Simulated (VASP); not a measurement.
# Li3ZrN2 (R32) in VASP: relaxation of cell and atoms with PBE

Aim: the relaxation of cell and atoms of Li3ZrN2 with PBE.

Program: VASP 6.6.1. These are calculated values, not measurements. Logs are shortened: lines on timing, memory, paths and dates and some standing lists are left out, and cuts for length are marked.

## Step 1: The cell of the first run

The structure is trigonal, space group R32 (No. 155). Conventional cell: a = 4.691 Å, b = 4.691 Å, c = 10.830 Å, α = 90.00°, β = 90.00°, γ = 120.00°. Li (site symmetry 2) has 2 N at 1.63 Å and 1 Zr at 2.19 Å within 2.2 Å. Within 2.9 Å of Zr (site symmetry 32) lie 6 Li at 2.19 to 2.50 Å and 8 N at 2.71 to 2.85 Å. N (site symmetry 3) has 3 Li at 1.63 Å within 2.2 Å.

The cell was generated, and may not be a known phase.

## Step 2: Relaxation of cell and atoms, PBE

INCAR

```
PREC = Accurate
ENCUT = 750
EDIFF = 1E-7
ISMEAR = 0
SIGMA = 0.15
LREAL = F
LASPH = T
NELM = 120
ALGO = Normal
ISIF = 3
LWAVE = F
LCHARG = F
GGA = PE
IBRION = 2
NSW = 36
EDIFFG = -0.08
GGA_COMPAT = F
NELMIN = 4
```

KPOINTS

```
Automatic mesh
0
Gamma
  3 3 3
```

POSCAR

```
Li3ZrN2
1.0
    2.3457112800      1.3542970400      3.6101564600
   -2.3457112800      1.3542970400      3.6101564600
    0.0000000000     -2.7085940800      3.6101564600
Li Zr N
3 1 2
Direct
    0.9674510600      0.0325489400      0.5000000000
    0.5000000000      0.9674510600      0.0325489400
    0.0325489400      0.5000000000      0.9674510600
    0.5000000000      0.5000000000      0.5000000000
    0.2499584500      0.2499584500      0.2499584500
    0.7500415500      0.7500415500      0.7500415500
```

Potentials or basis: VASP PAW PBE potentials, release 64 (Li_sv, Zr_sv, N).

Run with:

```console
$ cat potpaw_PBE.64/Li_sv/POTCAR potpaw_PBE.64/Zr_sv/POTCAR potpaw_PBE.64/N/POTCAR > POTCAR
$ mpirun -np 1 vasp_std > vasp.out
```

OUTCAR:

```text
PREC = Accurate
   ENCUT = 750
   EDIFF = 1E-7
   ISMEAR = 0
   LREAL = F
   LASPH = T
   NELM = 120
   ISIF = 3
   GGA = PE
   IBRION = 2
   NSW = 36
   EDIFFG = -0.08
   NELMIN = 4

 ion  position               nearest neighbor table
   1  0.967  0.033  0.500-   5 1.63   6 1.63   4 2.19   2 2.36   3 2.36   3 2.36   2 2.36   4 2.50

   2  0.500  0.967  0.033-   5 1.63   6 1.63   4 2.19   3 2.36   3 2.36   1 2.36   1 2.36   4 2.50

   3  0.033  0.500  0.967-   6 1.63   5 1.63   4 2.19   2 2.36   2 2.36   1 2.36   1 2.36   4 2.50

   4  0.500  0.500  0.500-   1 2.19   2 2.19   3 2.19   1 2.50   2 2.50   3 2.50   5 2.71   6 2.71

   5  0.250  0.250  0.250-   2 1.63   3 1.63   1 1.63   4 2.71
   6  0.750  0.750  0.750-   3 1.63   2 1.63   1 1.63   4 2.71

  LATTYP: Found a trigonal (rhomboedric) cell.
 ALAT       =     4.5132816827
 COS(alpha) =     0.4597506797

  Lattice vectors:

 A1 = (   2.3457112800,   1.3542970400,   3.6101564600)
 A2 = (  -2.3457112800,   1.3542970400,   3.6101564600)
 A3 = (   0.0000000000,  -2.7085940800,   3.6101564600)

Analysis of symmetry for initial positions (statically):
=====================================================================
 Subroutine PRICEL returns:
 Original cell was already a primitive cell.

 Routine SETGRP: Setting up the symmetry group for a
 trigonal (rhombohedral) supercell.

 Subroutine GETGRP returns: Found  6 space group operations
 (whereof  6 operations were pure point group operations)
 out of a pool of 12 trial point group operations.

The static configuration has the point symmetry D_3 .

Analysis of symmetry for dynamics (positions and initial velocities):
=====================================================================
 Subroutine PRICEL returns:
 Original cell was already a primitive cell.

 Routine SETGRP: Setting up the symmetry group for a
 trigonal (rhombohedral) supercell.

 Subroutine GETGRP returns: Found  6 space group operations
 (whereof  6 operations were pure point group operations)
 out of a pool of 12 trial point group operations.

The dynamic configuration has the point symmetry D_3 .

 Subroutine INISYM returns: Found  6 space group operations
 (whereof  6 operations are pure point group operations),
 and found     1 'primitive' translations

----------------------------------------------------------------------------------------

                                     Primitive cell

  volume of cell :      68.8123

  direct lattice vectors                    reciprocal lattice vectors
     2.345711280  1.354297040  3.610156460     0.213154963  0.123065075  0.092332102
    -2.345711280  1.354297040  3.610156460    -0.213154963  0.123065075  0.092332102
     0.000000000 -2.708594080  3.610156460     0.000000000 -0.246130150  0.092332102

  length of vectors
     4.513281683  4.513281683  4.513281684     0.262878808  0.262878808  0.262878808

  position of ions in fractional coordinates (direct lattice)
     0.967451060  0.032548940  0.500000000
     0.500000000  0.967451060  0.032548940
     0.032548940  0.500000000  0.967451060
     0.500000000  0.500000000  0.500000000
     0.249958450  0.249958450  0.249958450
     0.750041550  0.750041550  0.750041550

  ion indices of the primitive-cell ions
   primitive index   ion index
                 1           1
                 2           2
                 3           3
                 4           4
                 5           5
                 6           6

----------------------------------------------------------------------------------------

 KPOINTS: Automatic mesh

Automatic generation of k-mesh.
 Grid dimensions read from file:
 generate k-points for:    3    3    3

 Generating k-lattice:

  Cartesian coordinates                     Fractional coordinates (reciprocal lattice)
     0.071051654  0.041021692  0.030777367     0.333333333 -0.000000000 -0.000000000
    -0.071051654  0.041021692  0.030777367    -0.000000000  0.333333333 -0.000000000
     0.000000000 -0.082043383  0.030777367    -0.000000000 -0.000000000  0.333333333

  Length of vectors
     0.087626269  0.087626269  0.087626269

  Shift w.r.t. Gamma in fractional coordinates (k-lattice)
     0.000000000  0.000000000  0.000000000

 Subroutine IBZKPT returns following result:
 ===========================================

 Found      6 irreducible k-points:

 Following reciprocal coordinates:
            Coordinates               Weight
  0.000000  0.000000  0.000000      1.000000
  0.333333  0.000000  0.000000      6.000000
  0.333333  0.333333  0.000000      6.000000
 -0.333333  0.333333  0.000000      6.000000
  0.333333  0.333333  0.333333      2.000000
 -0.333333  0.333333  0.333333      6.000000
   k-points           NKPTS =      6   k-points in BZ     NKDIM =      6   number of bands    NBANDS=     19
   number of dos      NEDOS =    301   number of ions     NIONS =      6
   total plane-waves  NPLWV =  64000
   dimension x,y,z NGX =    40 NGY =   40 NGZ =   40
   dimension x,y,z NGXF=    80 NGYF=   80 NGZF=   80
   ions per type =               3   1   2
   NGX,Y,Z   is equivalent  to a cutoff of  14.73, 14.73, 14.73 a.u.
   NGXF,Y,Z  is equivalent  to a cutoff of  29.47, 29.47, 29.47 a.u.
 SYSTEM =  unknown system
   PREC   = accura    normal or accurate (medium, high low for compatibility)
   ISTART =      0    job   : 0-new  1-cont  2-samecut
   ICHARG =      2    charge: 1-file 2-atom 10-const
   ISPIN  =      1    spin polarized calculation?
   LNONCOLLINEAR =      F non collinear calculations
   LSORBIT =      F    spin-orbit coupling
   LASPH  =      T    aspherical Exc in radial PAW
   ENCUT  =  750.0 eV  55.12 Ry    7.42 a.u.  10.08 10.08 10.08*2*pi/ulx,y,z
   NELM   =    120;   NELMIN=  4; NELMDL= -5     # of ELM steps
   EDIFF  = 0.1E-06   stopping-criterion for ELM
   LREAL  =      F    real-space projection
   EDIFFG = -.8E-01   stopping-criterion for IOM
   NSW    =     36    number of steps for IOM
   IBRION =      2    ionic relax: 0-MD 1-quasi-New 2-CG
   NFREE  =      1    steps in history (QN), initial steepest desc. (CG)
   ISIF   =      3    stress and relaxation
   ISYM   =      2    0-nonsym 1-usesym 2-fastsym
   POTIM  = 0.5000    time-step for ionic-motion
   TEBEG  =    0.0;   TEEND  =   0.0 temperature during run
   PSTRESS=    0.0 pullay stress
   NELECT =      31.0000    total number of electrons
   NUPDOWN=      -1.0000    fix difference up-down
   EMIN   =  10.00;   EMAX   =-10.00  energy-range for DOS
   EFERMI =   0.00;   METHOD = LEGACY
   ISMEAR =     0;   SIGMA  =   0.15  broadening in eV -4-tet -1-fermi 0-gaus
   EFERMI_NEDOS =   21; number of points for ismear=-14 and -15
   IALGO  =     38    algorithm
   IMIX   =      4    mixing-type and parameters
     AMIX     =   0.40;   BMIX     =  1.00
     AMIX_MAG =   1.60;   BMIX_MAG =  1.00
  volume/ion in A,a.u.               =      11.47        77.39
  Fermi-wavevector in a.u.,A,eV,Ry     =   1.254990  2.371587 21.429162  1.574999
  Thomas-Fermi vector in A             =   2.388768
   LORBIT       =      0    0 simple, 1 ext, 2 COOP (PROOUT), +10 PAW based schemes
   GGA     = PE    functional components
   LHFCALC =     F    Hartree Fock is set to
   AEXX    =    0.0000 exact exchange contribution
   IVDW    =     0    specifies the selected vdW correction
   LEPSILON=     F    determine dielectric tensor
   LRPA    =     F    only Hartree local field effects (RPA)
 conjugate gradient relaxation of ions
 non-spin polarized calculation
 Gauss-broadening in eV      SIGMA  =   0.15
  energy-cutoff  :      750.00
  volume of cell :       68.81
 maximum number of plane-waves:      3232
   NGX = 21   NGY = 21   NGZ = 21

--------------------------------------- Ionic step        1  -------------------------------------------

 number of electron      30.9999998 magnetization

 Free energy of the ion-electron system (eV)
  ---------------------------------------------------
  ext. energy  EPLUGINS =         0.00000000
  ---------------------------------------------------
  free energy    TOTEN  =       -24.95698792 eV

  energy without entropy =      -24.92057453  energy(sigma->0) =      -24.93878123

------------------------ aborting loop because EDIFF is reached ----------------------------------------

  FORCE on cell =-STRESS in cart. coord.  units (eV):
  Direction    XX          YY          ZZ          XY          YZ          ZX
  --------------------------------------------------------------------------------------
  -------------------------------------------------------------------------------------
  Total       16.2555896     16.2555897     -8.0342300      0.0000000     -0.0000000      0.0000000
  in kB      378.4840216    378.4840221   -187.0635109      0.0000000     -0.0000000      0.0000000
  external PRESSURE =     189.9681776 kB  Pullay stress =       0.0000000 kB
[... 101 lines left out ...]
  FREE ENERGIE OF THE ION-ELECTRON SYSTEM (eV)
  ---------------------------------------------------
  free  energy   TOTEN  =       -30.7176712256 eV

  energy  without entropy=      -30.6819789358  energy(sigma->0) =      -30.69982508

[... ionic steps 4 to 9 ...]

--------------------------------------- Ionic step       10  -------------------------------------------

 number of electron      30.9999978 magnetization

------------------------ aborting loop because EDIFF is reached ----------------------------------------

  FORCE on cell =-STRESS in cart. coord.  units (eV):
  Direction    XX          YY          ZZ          XY          YZ          ZX
  --------------------------------------------------------------------------------------
  -------------------------------------------------------------------------------------
  Total        0.6248216      0.6248216      0.4218789      0.0000000      0.0000000      0.0000000
  in kB       11.6759947     11.6759947      7.8836192      0.0000000      0.0000000      0.0000000
  external PRESSURE =      10.4118695 kB  Pullay stress =       0.0000000 kB
[... 65 lines left out ...]
  energy  without entropy=      -31.4021835866  energy(sigma->0) =      -31.42853773

--------------------------------------- Ionic step       12  -------------------------------------------

 number of electron      30.9999975 magnetization

 Free energy of the ion-electron system (eV)
  ---------------------------------------------------
  ext. energy  EPLUGINS =         0.00000000
  ---------------------------------------------------
  free energy    TOTEN  =       -31.45850144 eV

  energy without entropy =      -31.40536453  energy(sigma->0) =      -31.43193298

 E-fermi :   3.6205     XC(G=0):  -9.0438

 val. band max:        3.6055378334   @ k =  -0.3333   0.3333   0.0000
 cond. band min:       3.6798325864   @ k =   0.3333   0.3333   0.3333
 fundamental gap:      0.0742947530
 Fermi energy:         3.6205029640

 k-point     1 :       0.0000    0.0000    0.0000
  band No.  band energies     occupation
      1     -45.9812      2.00000
      2     -41.2527      2.00000
      3     -41.2315      2.00000
      4     -41.2315      2.00000
      5     -24.1799      2.00000
      6     -24.1799      2.00000
[... 11 lines left out ...]
     18       4.4283      0.00000
     19       5.7318      0.00000
[... 141 lines left out ...]
  FREE ENERGIE OF THE ION-ELECTRON SYSTEM (eV)
  ---------------------------------------------------
  free  energy   TOTEN  =       -31.4585014357 eV

  energy  without entropy=      -31.4053645273  energy(sigma->0) =      -31.43193298

 reached required accuracy - stopping structural energy minimisation
```

Run time: 3.1 min. Hardware: 1 thread of Intel Xeon (Emerald Rapids), shared host; peak memory 0.25 GiB.

What came out:

| Item | Value |
| --- | --- |
| Free energy | -31.4585 eV |
| Relaxed volume | 14.39 Å³/atom |
| Relaxed cell | a = 4.431 Å, b = 4.431 Å, c = 4.431 Å, α = 85.91°, β = 85.91°, γ = 85.91° |
| Space group after relaxing (to 0.1 Å) | R-3m (No. 166) |
| Energy gained by relaxing | 1083.6 meV/atom |
| Ionic steps | 12 |
| Pressure after relaxing | 0.5 GPa |
| Largest force after relaxing | 0.045 eV/Å |
| Band gap on the k mesh | zero (an odd number of electrons rules out a gap without spin polarisation) |

Forces in eV/Å, atoms in the order of the input:
```
Li   0.005  0.000  0.000
Li  -0.003  0.004  0.000
Li  -0.003 -0.004  0.000
Zr   0.000  0.000  0.000
N    0.000  0.000  0.045
N    0.000  0.000 -0.045
```

Step by step:
| step | energy change (eV) | largest force (eV/Å) | pressure (GPa) | volume (Å³) |
| --- | --- | --- | --- | --- |
| 1 | 0.0000 | 3.4200 | 19.00 | 68.81 |
| 2 | -4.2186 | 1.6775 | -3.55 | 82.29 |
| 3 | -5.7607 | 0.5165 | -5.09 | 94.02 |
| 4 | -5.7938 | 1.1847 | -4.05 | 95.84 |
| 5 | -5.7921 | 0.9826 | -4.39 | 95.33 |
| 6 | -6.0396 | 2.8551 | 3.11 | 89.70 |
| 7 | -6.0489 | 2.5263 | 1.84 | 90.49 |
| 8 | -6.2742 | 1.7211 | 1.35 | 89.19 |
| 9 | -6.4918 | 0.2965 | 1.04 | 86.29 |
| 10 | -6.4979 | 0.0585 | 1.04 | 85.74 |
| 11 | -6.4979 | 0.0173 | 1.04 | 85.64 |
| 12 | -6.5015 | 0.0449 | 0.47 | 86.35 |

Final structure:
```
CELL_PARAMETERS angstrom
3.01912 1.74309 2.73469
-3.01912 1.74309 2.73469
0.00000 -3.48618 2.73469
ATOMIC_POSITIONS crystal
Li 0.99974 0.00026 0.50000
Li 0.50000 0.99974 0.00026
Li 0.00026 0.50000 0.99974
Zr 0.50000 0.50000 0.50000
N 0.25037 0.25037 0.25037
N 0.74963 0.74963 0.74963
```

Caveat: the k points lie up to 0.47 Å⁻¹ apart in the final cell, too coarse for converged energies and pressures of a metal; the volume moved by over 15 % at a fixed basis, so the end points are rough; the relaxation stopped at a loose force limit of 0.08 eV/Å, so its end isn't a converged minimum.

The gap in the log of VASP goes by the Fermi energy; the results here count the filled bands.